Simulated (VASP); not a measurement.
A run of VASP 6.6.1 is set up as follows.

File INCAR:

```
SYSTEM = BaTiO3
PREC     = Accurate       ! precision mode
ENCUT    = 600            ! plane-wave cutoff, eV
EDIFF    = 1E-6           ! SCF threshold, eV
ISMEAR   = 0              ! smearing method
SIGMA    = 0.05           ! smearing width, eV
LREAL    = .FALSE.        ! projectors in reciprocal space
LASPH    = .TRUE.         ! aspherical terms in the spheres
NELM     = 120            ! most SCF steps
ALGO     = Normal         ! electronic algorithm
ISIF     = 2              ! what is computed and relaxed
LWAVE    = .FALSE.        ! write WAVECAR
LCHARG   = .TRUE.         ! write CHGCAR
GGA      = PE             ! functional
LELF     = .TRUE.         ! ELF
LVHAR    = .TRUE.       
NBANDS   = 28             ! bands
GGA_COMPAT= .FALSE.
```

Contents of KPOINTS:

```
regular mesh
0
G
  9 9 9
  0 0 0
```

POSCAR

```
BaTiO3
1.0
    2.8630706910      1.6529946342      2.3563003940
   -2.8630706910      1.6529946342      2.3563003940
    0.0000000000     -3.3059892684      2.3563003940
Ba Ti O
1 1 3
Direct
   -0.0374848901     -0.0374848901     -0.0374848901
    0.5191875227      0.5191875227      0.5191875227
    0.4883938465      0.4883938465      0.9777702638
    0.4883938465      0.9777702638      0.4883938465
    0.9777702638      0.4883938465      0.4883938465
```

Potentials or basis: VASP PAW PBE potentials, release 64 (Ba_sv, Ti_sv, O).

The run is started by

```bash
$ cat potpaw_PBE.64/Ba_sv/POTCAR potpaw_PBE.64/Ti_sv/POTCAR potpaw_PBE.64/O/POTCAR > POTCAR
$ mpirun -np 1 vasp_std > vasp.out
```

Problem. Estimate the band gap on the k mesh.

Solution. 2.57 eV (least direct gap 3.07 eV).

Problem. What does it give for the pressure?

Solution. 2.9 GPa.

Problem. What does it give for the largest force?

Solution. 1.751 eV/Å.

Forces on the atoms (eV/Å):
```
Ba   0.000  0.000  1.751
Ti   0.000  0.000 -1.186
O    0.000  0.019 -0.188
O    0.017 -0.010 -0.188
O   -0.017 -0.010 -0.188
```

Caveat: spin-orbit coupling is left out, which moves the levels of the heavy elements; forces of over 1 eV/Å act on the atoms, so gaps and moduli don't describe the material at rest. A k mesh can miss the band edges.

Time and hardware: the PBE single point behind this (5 atoms in its input) needed 2.4 min on one MPI rank of Intel Xeon Platinum 8259CL (Skylake/Cascade Lake). The host was shared with other jobs, which can slow a run.
